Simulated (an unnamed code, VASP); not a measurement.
## Two plane-wave programs on GaSb4

```
Ga Sb
1.0
    -2.78383    2.78383    4.52055
     2.78383   -2.78383    4.52055
     2.78383    2.78383   -4.52055
Ga Sb
1 4
Direct
  0.00000 0.00000 0.00000
  0.32922 0.32922 0.00000
  0.67078 0.67078 0.00000
  0.50000 0.00000 0.50000
  0.00000 0.50000 0.50000
```

Change from the starting cell: species swapped into the SnF4 type (I4/mmm, No. 139).

Alike in both runs: functional PBE; k mesh 10 × 10 × 10; occupations gaussian, width 0.1 eV; no spin polarisation.

The unnamed code relaxed the structure, and its values are those at the end. VASP's run is a single point on that final structure, the one shown.

```csv
,VASP,unnamed code
version,VASP 6.6.1,unnamed code
potentials or method,"VASP PAW PBE potentials, release 64 (Ga_d, Sb)","scalar-relativistic, plane waves, PAW"
plane-wave cutoff (eV),520,420
valence electrons in the cell,33,73
```

|  | VASP | unnamed code | unnamed code less VASP |
| --- | --- | --- | --- |
| gap on the k mesh at the Fermi level (eV) | none | none | - |
| pressure (GPa) | 0.0 | 0.0 | +0.03 |

A gap of «none» marks a metal or a gap that the smearing closes. VASP's potentials hold 33 valence electrons a cell and the unnamed code's 73, so a difference there can come from the potentials and not from the codes.

Spin-orbit coupling is off throughout.

How long it took:

|  | unnamed code | VASP |
| --- | --- | --- |
| wall time | 5.2 min | not given |
| run on | 1 thread | 1 core |
| processor | Intel Xeon at 2.5 GHz (Skylake/Cascade Lake) | Intel Xeon 6975P-C (Granite Rapids) |
| launch command | `dft run input.yaml --threads 1 --pin off --max-ram 2560MiB --backend cpu --events-out ev --progress --plain --runs-dir out` | `mpirun -np 1 vasp_std > vasp.out` |

Each time is that of a single run on a shared host, so it is rough. The unnamed code's time covers its whole relaxation, of 4 steps. The unnamed code was a development build. These times show the scale of the cost.
